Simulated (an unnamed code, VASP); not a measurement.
**Ti7Al24 in VASP and in the unnamed code**

```
Ti Al
1.0
     7.68950    0.00000    0.00000
     0.00000    7.68950    0.00000
     0.00000    0.00000    8.62372
Ti Al
7 24
Direct
  0.00268 0.99834 0.99992
  0.00267 0.50378 0.99994
  0.24997 0.25108 0.49993
  0.49724 0.99836 0.99995
  0.74997 0.25107 0.49994
  0.49725 0.50377 0.99992
  0.74997 0.75108 0.49993
  0.00634 0.99471 0.49993
  0.24996 0.25107 0.99994
  0.99545 0.25108 0.24902
  0.24996 0.01203 0.74918
  0.99541 0.25106 0.75083
  0.24996 0.01205 0.25069
  0.00632 0.50744 0.49994
  0.24997 0.75106 0.99993
  0.98903 0.75106 0.25069
  0.24995 0.49011 0.74917
  0.98899 0.75108 0.74915
  0.24998 0.49010 0.25070
  0.49360 0.99471 0.49995
  0.74997 0.25106 0.99994
  0.50451 0.25106 0.24903
  0.74996 0.00559 0.75085
  0.50448 0.25108 0.75085
  0.74997 0.00559 0.24903
  0.49361 0.50744 0.49994
  0.74996 0.75106 0.99992
  0.51093 0.75107 0.25070
  0.74993 0.49655 0.75084
  0.51091 0.75106 0.74914
  0.74999 0.49656 0.24902
```

Alike in both runs: functional PBE; k mesh 1 × 1 × 1; occupations methfessel-paxton of order 1, width 0.1 eV; no spin polarisation.

The unnamed code relaxed the structure, and its values are those at the end. VASP's run is a single point on that final structure, the one shown.

|  | VASP | unnamed code |
| --- | --- | --- |
| version | VASP 6.6.1 | unnamed code |
| potentials or method | VASP PAW PBE potentials, release 64 (Ti_sv, Al) | plane-wave PAW DFT |
| plane-wave cutoff (eV) | 400 | 420 |
| valence electrons in the cell | 156 | 156 |

|  | VASP | unnamed code | unnamed code less VASP |
| --- | --- | --- | --- |
| rms of the force components (eV/Å) | 0.006 | 0.006 | -0.0004 |

Run times:

- unnamed code: 7.1 s of wall time on 4 threads of an AMD EPYC 7R43 (Zen 3), started by `dft run input.yaml --threads 4 --pin off --max-ram 9420MiB --backend cpu --events-out ev --progress --plain --runs-dir out`.

Each run was timed once on a host shared with other jobs, which can slow it. The unnamed code's time covers its whole relaxation, of 6 steps. The unnamed code was a development build. These times show the scale of the cost.
